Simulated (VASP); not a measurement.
# B16H3N17 in VASP: a series of runs, part 2 of 2

VASP 6.6.1.

## Step 4: Single point, PBE

Input file INCAR:

```
SYSTEM = B16H3N17
PREC = Accurate
ENCUT = 520
EDIFF = 1E-6
ISMEAR = 0
SIGMA = 0.02
LREAL = Auto
LASPH = .True.
NELM = 120
ALGO = Normal
ISIF = 2
LWAVE = .False.
LCHARG = .True.
GGA = PE
LELF = .True.
LVHAR = .True.
NBANDS = 92
GGA_COMPAT = .False.
NELMDL = -8
```

Input file KPOINTS:

```
regular mesh
0
Gamma
  1 1 1
  0 0 0
```

Input file POSCAR:

```
B16H3N17
1.0
   10.0400000000      0.0000000000      0.0000000000
   -5.0200000000      8.6948950000      0.0000000000
    0.0000000000      0.0000000000     12.0000000000
B N H
16 17 3
Direct
   -0.0078755887     -0.0054224922      0.0617335000
   -0.0079360436      0.2445476340      0.0619370833
   -0.0079280752      0.4944783117      0.0620370833
   -0.0078631511      0.7445306700      0.0618212500
    0.2423150524     -0.0053607318      0.0614557500
    0.2421680495      0.2445522344      0.0618740000
    0.2421152420      0.4945458226      0.0621067500
    0.2422044970      0.7446119821      0.0621016667
    0.4921960395     -0.0052587179      0.0620122500
    0.4921458955      0.2443858149      0.0617591667
    0.4920914775      0.4944787717      0.0620140000
    0.4920944538      0.7446152024      0.0621258333
    0.7420114349     -0.0053641821      0.0616588333
    0.7419317700      0.2444031814      0.0618915833
    0.7420276250      0.4943745727      0.0617770833
    0.7420743115      0.7445330852      0.0618574167
    0.1587780276      0.0778807565      0.0617020833
    0.1587813093      0.3278797501      0.0619983333
    0.1587838044      0.5778751785      0.0621338333
    0.1587794156      0.8278711819      0.0618486667
    0.4087275290      0.0778584445      0.0607645833
    0.4087853319      0.3278595084      0.0619664167
    0.4087759821      0.5778758685      0.0621318333
    0.4087940704      0.8279070650      0.0622157500
    0.6588018874      0.0778637350      0.0611118333
    0.6587824481      0.3278826254      0.0614416667
    0.6587713129      0.5778671278      0.0619042500
    0.6587740762      0.8278732521      0.0619216667
    0.9087819583      0.0778814465      0.0617673333
    0.9087595166      0.3278614635      0.0620412500
    0.9087777366      0.5778656326      0.0619086667
    0.9087769914      0.8278729070      0.0617669167
    0.5338303213      1.1126074553      0.3688160833
    0.5676055975      1.0421657766      0.4050455000
    0.5946178618      1.2165843291      0.4077869167
    0.4215692368      1.0700653659      0.3912286667
```

On the command line:

```bash
> cat potpaw_PBE.64/B/POTCAR potpaw_PBE.64/N/POTCAR potpaw_PBE.64/H/POTCAR > POTCAR
> mpirun -np 1 vasp_gam > vasp.out
```

Wall time 13 min (1 thread of Intel Xeon 8259CL, shared host); peak memory 1 GiB.

It converged, with:

```
Free energy            : -300.9098 eV
Largest force          : 0.054 eV/Å
Band gap on the k mesh : 4.91 eV
```

Forces in eV/Å, atoms in the order of the input:
```
B   -0.001  0.001  0.001
B   -0.001  0.001  0.002
B    0.001 -0.001  0.001
B    0.000  0.000  0.002
B    0.000  0.000 -0.002
B   -0.001  0.001  0.001
B    0.000  0.000  0.000
B    0.001 -0.001 -0.001
B    0.002  0.001 -0.003
B    0.001  0.001  0.000
B   -0.002  0.000  0.001
B   -0.001  0.001  0.002
B   -0.002  0.001  0.001
B    0.000 -0.001 -0.001
B    0.000 -0.001  0.000
B   -0.002  0.001  0.000
N    0.001 -0.001  0.001
N    0.001  0.000  0.001
N   -0.001  0.001  0.001
N   -0.001  0.000  0.001
N   -0.001  0.000 -0.002
N    0.001  0.000  0.001
N    0.001  0.000  0.000
N   -0.001  0.000 -0.001
N    0.000 -0.001 -0.004
N   -0.001  0.001 -0.002
N    0.001  0.000  0.001
N    0.001 -0.001  0.000
N    0.001 -0.001  0.000
N   -0.001  0.001  0.000
N   -0.001  0.001  0.000
N    0.000 -0.001  0.000
N    0.000 -0.005  0.053
H    0.009 -0.005 -0.018
H    0.004  0.013 -0.017
H   -0.011 -0.004 -0.019
```

Levels at points of the mesh, in eV from the valence-band top:
| k point | band 65 | band 66 | band 67 | band 68 | band 69 | band 70 | band 71 | band 72 |
| --- | --- | --- | --- | --- | --- | --- | --- | --- |
| (0.00, 0.00, 0.00) | -0.27 | -0.27 | -0.26 | 0.00 | 4.91 | 5.42 | 5.42 | 5.42 |

Caveat: the k points lie up to 0.72 Å⁻¹ apart; there is no dipole correction, which matters where the two faces differ.

## Step 5: Single point, PBE

Input file INCAR:

```
SYSTEM = B16H3N17
ALGO = Normal
EDIFF = 1E-6
ENCUT = 520
GGA = PE
GGA_COMPAT = .False.
ISIF = 2
ISMEAR = 0
LASPH = .True.
LCHARG = .False.
LREAL = Auto
LWAVE = .False.
NBANDS = 92
NELM = 120
NELMDL = -8
PREC = Accurate
SIGMA = 0.02
```

Input file KPOINTS:

```
k-points
0
Gamma
  1 1 1
  0 0 0
```

Input file POSCAR:

```
B16H3N17
1.0
   10.0400000000      0.0000000000      0.0000000000
   -5.0200000000      8.6948950000      0.0000000000
    0.0000000000      0.0000000000     12.0000000000
B N H
16 17 3
Direct
   -0.0076256333     -0.0051287566      0.0620553333
   -0.0076983234      0.2448527556      0.0622563333
   -0.0077036434      0.4947753826      0.0622100000
   -0.0076315102      0.7448156648      0.0620133333
    0.2425779236     -0.0050511248      0.0614538333
    0.2424169698      0.2448438998      0.0622198333
    0.2423390019      0.4948284022      0.0623794167
    0.2423922490      0.7448789203      0.0621735000
    0.4923753636     -0.0049815438      0.0618301667
    0.4924035712      0.2447033575      0.0619047500
    0.4923196061      0.4947447899      0.0623093333
    0.4923157456      0.7448743199      0.0623113333
    0.7422542875     -0.0050820625      0.0619458333
    0.7421603068      0.2447682232      0.0619708333
    0.7422430929      0.4946411659      0.0618302500
    0.7423043573      0.7448039338      0.0621155833
    0.1590084642      0.0781723069      0.0619564167
    0.1590153921      0.3281692303      0.0623635000
    0.1590135313      0.5781643137      0.0623290000
    0.1590063474      0.8281535315      0.0619005833
    0.4089685088      0.0781415992      0.0605673333
    0.4090290501      0.3281411679      0.0622485000
    0.4090098994      0.5781636236      0.0624193333
    0.4090243479      0.8282036758      0.0622405833
    0.6590160099      0.0781593107      0.0614435833
    0.6590267893      0.3281914273      0.0611996667
    0.6590016837      0.5781569530      0.0621234167
    0.6590000657      0.8281660676      0.0621785833
    0.9090059967      0.0781711568      0.0621258333
    0.9089857248      0.3281553141      0.0622395833
    0.9090068096      0.5781576431      0.0620457500
    0.9090063282      0.8281636524      0.0620285833
    0.5316925413      1.1527101822      0.3673612500
    0.5668698080      1.0820157115      0.4012400833
    0.5921951680      1.2556112523      0.4078155833
    0.4195013164      1.1084609992      0.3908590000
```

On the command line:

```bash
> cat potpaw_PBE.64/B/POTCAR potpaw_PBE.64/N/POTCAR potpaw_PBE.64/H/POTCAR > POTCAR
> mpirun -np 1 vasp_gam > vasp.out
```

Run time: 13 min. Hardware: 1 thread of Intel Xeon 8259CL, shared host; peak memory 1 GiB.

The run converged. Its results:

- Free energy: -300.9097 eV
- Largest force: 0.073 eV/Å
- Band gap on the k mesh: 4.91 eV

Forces on the atoms (eV/Å):
```
B   -0.003 -0.002 -0.003
B   -0.002  0.000  0.000
B   -0.002 -0.002  0.001
B   -0.004 -0.003 -0.003
B   -0.007 -0.003  0.004
B    0.006  0.004 -0.003
B    0.002  0.001  0.003
B    0.005  0.001 -0.003
B    0.002  0.009 -0.001
B    0.009  0.000  0.000
B    0.003 -0.003  0.000
B   -0.001  0.002 -0.001
B   -0.001  0.001  0.001
B   -0.003  0.001  0.000
B    0.000 -0.004  0.003
B   -0.001 -0.002  0.000
N    0.005 -0.003  0.001
N   -0.002 -0.001  0.000
N   -0.001  0.000  0.000
N    0.001  0.007  0.001
N   -0.003 -0.004 -0.001
N   -0.009  0.002  0.000
N   -0.003 -0.001  0.000
N   -0.002 -0.008  0.001
N    0.001 -0.003 -0.001
N   -0.001  0.002 -0.003
N   -0.001  0.003 -0.001
N    0.001 -0.001  0.000
N    0.002  0.000  0.001
N    0.002  0.000  0.000
N    0.002  0.003  0.000
N    0.001  0.002  0.002
N   -0.014 -0.009  0.071
H    0.003 -0.002 -0.023
H   -0.001  0.005 -0.022
H    0.014  0.008 -0.026
```

Levels at points of the mesh, in eV from the valence-band top:
```csv
k point,band 64,band 65,band 66,band 67,band 68,band 69,band 70,band 71,band 72,band 73
"(0.00, 0.00, 0.00)",-0.46,-0.27,-0.26,-0.26,0.00,4.91,5.42,5.42,5.42,6.01
```

Caveat: the k points lie up to 0.72 Å⁻¹ apart; there is no dipole correction, which matters where the two faces differ.

## Step 6: Single point, PBE

Input file INCAR:

```
PREC = Accurate ; ENCUT = 520
EDIFF = 1E-6 ; ISMEAR = 0
SIGMA = 0.02 ; LREAL = Auto
LASPH = True ; NELM = 120
ALGO = Normal ; ISIF = 2
LWAVE = False ; LCHARG = False
GGA = PE ; NBANDS = 92
GGA_COMPAT = False ; NELMDL = -8
```

Input file KPOINTS:

```
Automatic mesh
0
Gamma
  1 1 1
```

Input file POSCAR:

```
B16H3N17
1.0
   10.0400000000      0.0000000000      0.0000000000
   -5.0200000000      8.6948950000      0.0000000000
    0.0000000000      0.0000000000     12.0000000000
B N H
16 17 3
Direct
   -0.0075814943     -0.0050868929      0.0622066667
   -0.0076128675      0.2448467750      0.0621302500
   -0.0075649428      0.4948416283      0.0620772500
   -0.0075295590      0.7449020373      0.0621324167
    0.2425820777     -0.0050679163      0.0621544167
    0.2424505590      0.2448762176      0.0623216667
    0.2424593791      0.4949036187      0.0621997500
    0.2426199338      0.7449807042      0.0618994167
    0.4925453788     -0.0051184057      0.0624684167
    0.4924307680      0.2447599425      0.0620368333
    0.4924086678      0.4948759013      0.0622832500
    0.4924364369      0.7450218778      0.0618216667
    0.7422837643     -0.0050858579      0.0617810000
    0.7423071277      0.2446865661      0.0617025000
    0.7423822672      0.4947970044      0.0620940833
    0.7423701378      0.7449317099      0.0620839167
    0.1591083267      0.0782148606      0.0622846667
    0.1591049648      0.3282113240      0.0622950000
    0.1591042696      0.5782089375      0.0620870833
    0.1591067916      0.8282151768      0.0621408333
    0.4091108255      0.0781971490      0.0618973333
    0.4091047160      0.3282016632      0.0623499167
    0.4091068094      0.5782297544      0.0622690833
    0.4090860783      0.8282048259      0.0613247500
    0.6591386997      0.0782415429      0.0608420833
    0.6591023853      0.3282077587      0.0619240000
    0.6590948886      0.5782108927      0.0622120833
    0.6591019389      0.8282178221      0.0618130000
    0.9090905010      0.0782126754      0.0620941667
    0.9090986456      0.3282054585      0.0619927500
    0.9091002742      0.5782095126      0.0621141667
    0.9091001687      0.8282166720      0.0621809167
    0.5304808529      0.9855123035      0.3671256667
    0.5662639390      0.9150258859      0.4004618333
    0.5916595842      1.0886343078      0.4071645833
    0.4187748250      0.9414064230      0.3916982500
```

Potentials or basis: VASP PAW PBE potentials, release 64 (B, N, H).

On the command line:

```bash
> cat potpaw_PBE.64/B/POTCAR potpaw_PBE.64/N/POTCAR potpaw_PBE.64/H/POTCAR > POTCAR
> mpirun -np 1 vasp_gam > vasp.out
```

It took 9.9 min on 1 thread of Intel Xeon 8259CL, shared host; peak memory 1 GiB.

It converged, with:

| Quantity | Value |
| --- | --- |
| Free energy | -300.9110 eV |
| Largest force | 0.061 eV/Å |
| Band gap on the k mesh | 4.91 eV |

Forces in eV/Å, atoms in the order of the input:
```
B   -0.001  0.003 -0.001
B   -0.003 -0.001  0.000
B    0.001 -0.003 -0.001
B    0.002  0.001  0.003
B    0.007  0.001  0.000
B   -0.001 -0.001 -0.001
B   -0.001 -0.001  0.001
B    0.002  0.004 -0.002
B    0.011  0.006 -0.035
B    0.002 -0.012  0.019
B   -0.001 -0.001  0.000
B   -0.011  0.007  0.020
B   -0.014  0.016  0.002
B    0.006 -0.020  0.002
B    0.003  0.001  0.000
B    0.004  0.000  0.000
N   -0.001  0.001  0.000
N    0.001  0.001  0.001
N    0.001  0.000 -0.001
N   -0.002 -0.002  0.002
N   -0.011  0.009  0.011
N   -0.002  0.004 -0.008
N    0.002 -0.004 -0.010
N    0.004 -0.014  0.010
N    0.008  0.004  0.001
N   -0.004  0.007 -0.002
N   -0.001  0.000 -0.001
N    0.003 -0.007 -0.002
N    0.005 -0.002 -0.001
N    0.001  0.006 -0.001
N   -0.002  0.000  0.000
N   -0.002 -0.002  0.000
N   -0.009 -0.007  0.060
H    0.008 -0.006 -0.023
H    0.001  0.011 -0.021
H   -0.005 -0.001 -0.020
```

Levels at points of the mesh, in eV from the valence-band top:
```
           k point  band 65  band 66  band 67  band 68  band 69  band 70  band 71  band 72
(0.00, 0.00, 0.00)    -0.27    -0.27    -0.26     0.00     4.91     5.42     5.42     5.43
```

Caveat: the k points lie up to 0.72 Å⁻¹ apart; there is no dipole correction, which matters where the two faces differ.

## Step 7: Overview

```tsv
cell	gap on the mesh (eV)	largest force (eV/Å)
as given, atomic positions A	4.92	0.06
as given, atomic positions B	4.91	0.06
as given, atomic positions C	4.91	0.05
as given, atomic positions D	4.91	0.07
as given, atomic positions E	4.91	0.06
```

Alike in all rows: task single point; level PBE; potentials or basis VASP PAW PBE potentials, release 64 (B, N, H); no spin polarisation; k mesh 1 × 1 × 1; cutoff (eV) 520; smearing gaussian 0.02 eV.

Caveats: all runs use coarse meshes; there is no dipole correction, which matters where the two faces differ.

Absolute energies hang on the potentials; compare differences alone.
